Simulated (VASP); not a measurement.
A run of VASP 6.6.1 is set up as follows.

File INCAR:

```
ALGO = Normal
EDIFF = 1E-6
ENCUT = 600
GGA = CA
GGA_COMPAT = F
ISIF = 2
ISMEAR = 0
ISYM = 0
LASPH = T
LCHARG = T
LELF = T
LREAL = F
LVHAR = T
LWAVE = F
NBANDS = 36
NELM = 120
PREC = Accurate
SIGMA = 0.05
```

Contents of KPOINTS:

```
k-points
0
Gamma
  7 7 3
```

Contents of POSCAR:

```
AlGaN2
1.0
   -3.1408770487      0.0000000000      0.0000000000
    0.0000000000     -3.1408770487      0.0000000000
    0.0000000000     -1.5704385244      8.8476758800
Al Ga N
2 2 4
Direct
    0.5000000000      0.0922750000      0.8154500000
    0.5000000000      0.3422750000      0.3154500000
    0.0000000000     -0.2827250000      0.5654500000
    0.0000000000     -0.0327250000      0.0654500000
    0.5000000000     -0.4672912025      0.9345824050
    0.5000000000     -0.2172912025      0.4345824050
    0.0000000000      0.1518412025      0.6963175950
    0.0000000000      0.4018412025      0.1963175950
```

Potentials or basis: VASP PAW LDA potentials, release 64 (Al, Ga_d, N).

Launch:

```sh
$ cat potpaw_LDA.64/Al/POTCAR potpaw_LDA.64/Ga_d/POTCAR potpaw_LDA.64/N/POTCAR > POTCAR
$ mpirun -np 1 vasp_std > vasp.out
```

Estimate the largest force.

0.978 eV/Å.

Predict the band gap on the k mesh.

0.03 eV (least direct gap 0.79 eV).

Stress tensor (GPa, compression positive):
```
 -1.22   0.00   0.00
  0.00 -20.62  -0.01
  0.00  -0.01   3.80
```

Caveat: the stress differs along the axes, from -21 to 4 GPa; semilocal functionals underestimate gaps, and a narrow one can read as zero. A k mesh can miss the band edges.

The LDA single point behind this (8 atoms in its input) took 9.7 min of wall time on one MPI rank of virtual AMD Turin. The host was shared with other jobs, which can slow a run.
